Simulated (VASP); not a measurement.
Write the native input for VASP 6.6.1 that does the following.

| Quantity | Value |
| --- | --- |
| Task | single point |
| Functional | PBE |
| Potentials or basis | VASP PAW PBE potentials, release 64 (Al, O) |
| Cutoff | 520 eV |
| k mesh | 1 × 1 × 1 |
| Occupations | fermi-dirac, width 0.01 eV |
| Spin | no spin polarisation |
| Dipole correction | no |
| Further INCAR settings | LREAL = Auto; ALGO = Normal; EDIFF = 1e-06; NBANDS = 125 |

The structure of Al16O25 (a cell with a defect) lies in POSCAR:

```
Al16O25
1.0
    2.4039417600      1.3879164200      4.3742070900
   -4.8078835200      2.7758328500      8.7484141900
    0.0000000000     -5.5516656900      8.7484141900
Al O
16 25
Direct
    0.6288825386      0.3334824960      0.3243878809
    0.8373970241      0.4350156711      0.4231558600
    0.1528757634      0.0731114700      0.0761609265
    0.3223471848      0.1797499576      0.1836850136
    0.6329254229      0.3334857944      0.8139995566
    0.8473523286      0.4450190274      0.9218169701
    0.1327421537      0.0814488132      0.5722308373
    0.3370413753      0.1825081313      0.6768327805
    0.6356872707      0.8291692508      0.3232788403
    0.8395453786      0.9330492672      0.4273594188
    0.1387492127      0.5792632070      0.0743748223
    0.3422687535      0.6848647926      0.1751664575
    0.6365087368      0.8345046040      0.8212897669
    0.8465482156      0.9317227817      0.9230760928
    0.1346483709      0.5812288983      0.5725780571
    0.3412225104      0.6836003885      0.6755845811
    0.4363438740      0.0291284637      0.3778555286
    0.9407950590      0.1289928359      0.2881091101
    0.0376140095      0.3800337260      0.2256076414
    0.7253351289      0.2590849802      0.0835345931
    0.2353199436      0.2931382246      0.4619810108
    0.5402364589      0.4951216006      0.1206066599
    0.4381804574      0.0314091012      0.8760798179
    0.9353658863      0.1358354694      0.7635166574
    0.0388975602      0.3778050075      0.7288863089
    0.7306813983      0.2254383914      0.5346435049
    0.2424807429      0.2901600211      0.9668834585
    0.5404860168      0.4850589447      0.6191352582
    0.4279360473      0.5322226140      0.3789987725
    0.9311988679      0.6354398630      0.2730728271
    0.0396833366      0.8783252365      0.2277810426
    0.7447508686      0.7225334598      0.0310047618
    0.2379459043      0.7899184912      0.4663205367
    0.5356491873      0.9696756235      0.1263802237
    0.4368175382      0.5288911246      0.8784993304
    0.9347626805      0.6390333773      0.7705803182
    0.0469966606      0.8780687422      0.7239694752
    0.7376382002      0.7217055610      0.5348335689
    0.2396045617      0.7951243818      0.9633839253
    0.5431253533      0.9837654548      0.6209889526
    1.7562154123      0.1709649508      0.0055198450
```

One way to write it, as run:

INCAR

```
SYSTEM = Al16O25
PREC = Accurate
ENCUT = 520
EDIFF = 1E-6
ISMEAR = -1
SIGMA = 0.01
LREAL = Auto
LASPH = .TRUE.
NELM = 120
ALGO = Normal
ISIF = 2
LWAVE = .FALSE.
LCHARG = .TRUE.
GGA = PE
LELF = .TRUE.
LVHAR = .TRUE.
NBANDS = 125
GGA_COMPAT = .FALSE.
```

KPOINTS

```
regular mesh
0
G
  1 1 1
  0 0 0
```

Potentials or basis: VASP PAW PBE potentials, release 64 (Al, O).

Launch:

```sh
$ cat potpaw_PBE.64/Al/POTCAR potpaw_PBE.64/O/POTCAR > POTCAR
$ mpirun -np 1 vasp_gam > vasp.out
```

Results of the run:

| Property | Result |
| --- | --- |
| Pressure | 6.5 GPa |
| Largest force | 1.250 eV/Å |
| Band gap on the k mesh | 5.36 eV |

Caveat: the k points lie up to 1.22 Å⁻¹ apart.

Run time: 3.2 min on 1 thread of Intel Xeon 8481C (shared host), peak memory 0.51 GiB.
